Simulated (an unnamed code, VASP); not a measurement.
## MnO2: VASP beside the unnamed code

File INCAR:

```
PREC     = Accurate       # precision mode
ENCUT    = 1340           # plane-wave cutoff, eV
EDIFF    = 1E-6           # SCF threshold, eV
ISMEAR   = -1             # smearing method
SIGMA    = 0.02           # smearing width, eV
LREAL    = False          # projectors in reciprocal space
LASPH    = True           # aspherical terms in the spheres
NELM     = 120            # most SCF steps
ALGO     = Normal         # electronic algorithm
ISIF     = 2              # what is computed and relaxed
LWAVE    = False          # write WAVECAR
LCHARG   = False          # write CHGCAR
GGA      = PE             # functional
NBANDS   = 36             # bands
GGA_COMPAT= False
```

The input KPOINTS:

```
Automatic mesh
0
Gamma
  5 5 7
```

POSCAR

```
MnO2
1.0
    4.3983000000      0.0000000000      0.0000000000
    0.0000000000      4.3983000000      0.0000000000
    0.0000000000      0.0000000000      2.8730000000
Mn O
2 4
Direct
    0.0000000000      0.0000000000      0.0000000000
    0.5000000000      0.5000000000      0.5000000000
    0.3051500000      0.3051500000      0.0000000000
    0.1948500000      0.8051500000      0.5000000000
    0.6948500000      0.6948500000      0.0000000000
    0.8051500000      0.1948500000      0.5000000000
```

Input for the unnamed code:

```yaml
crystal:
  lattice:
    - [4.3983, 0.0, 0.0]
    - [0.0, 4.3983, 0.0]
    - [0.0, 0.0, 2.873]
  atoms:
    - { symbol: Mn, position: [0.0, 0.0, 0.0] }
    - { symbol: Mn, position: [0.5, 0.5, 0.5] }
    - { symbol: O, position: [0.30515, 0.30515, 0.0] }
    - { symbol: O, position: [0.19485, 0.80515, 0.5] }
    - { symbol: O, position: [0.69485, 0.69485, 0.0] }
    - { symbol: O, position: [0.80515, 0.19485, 0.5] }
hamiltonian:
  xc: pbe
  pseudopotentials: { kind: paw }
basis:
  ecutwfc: 420
kpoints:
  mp_grid: { grid: [5, 5, 7] }
scf:
  occupations: { method: fermi_dirac, width: 0.02 }
  lower_state_search: "off"
output:
  forces: true
  stress: true
```

Alike in both runs: task single point; functional PBE; k mesh 5 × 5 × 7; occupations fermi-dirac, width 0.02 eV; no spin polarisation.

|  | VASP | unnamed code |
| --- | --- | --- |
| version | VASP 6.6.1 | unnamed code |
| potentials or method | VASP PAW PBE potentials, release 64 (Mn_sv, O_h) | PAW, plane waves, scalar-relativistic |
| plane-wave cutoff (eV) | 1340 | 420 |
| valence electrons in the cell | 54 | 54 |

The unnamed code gave:

```
pressure (GPa)                                                : -6.4
traceless stress, the component that is largest in VASP (GPa) : -4.66
rms of the force components (eV/Å)                            : 0.148
```

Problem. Estimate VASP's values.

Solution. Pressure (GPa): -7.2; traceless stress, the component that is largest in VASP (GPa): -4.75; rms of the force components (eV/Å): 0.148.

Atom by atom the forces differ by 0.001 eV/Å (rms over components). The functional is the same, so the differences come from potentials, cutoffs and numerics.

How long it took:

|  | VASP | unnamed code |
| --- | --- | --- |
| wall time | not given | 1.4 s |
| run on | 1 core | 2 threads |
| processor | AMD EPYC 7R13 (Zen 3) | Arm Neoverse V2 |
| launch command | `mpirun -np 1 vasp_std > vasp.out` | `dft run input.yaml --threads 2 --pin off --max-ram 5120MiB --backend cpu --events-out ev --progress --plain --runs-dir out` |

Each time is that of a single run on a host shared with other jobs, which can slow it. A run may also have computed things that aren't shown. The unnamed code was a development build.
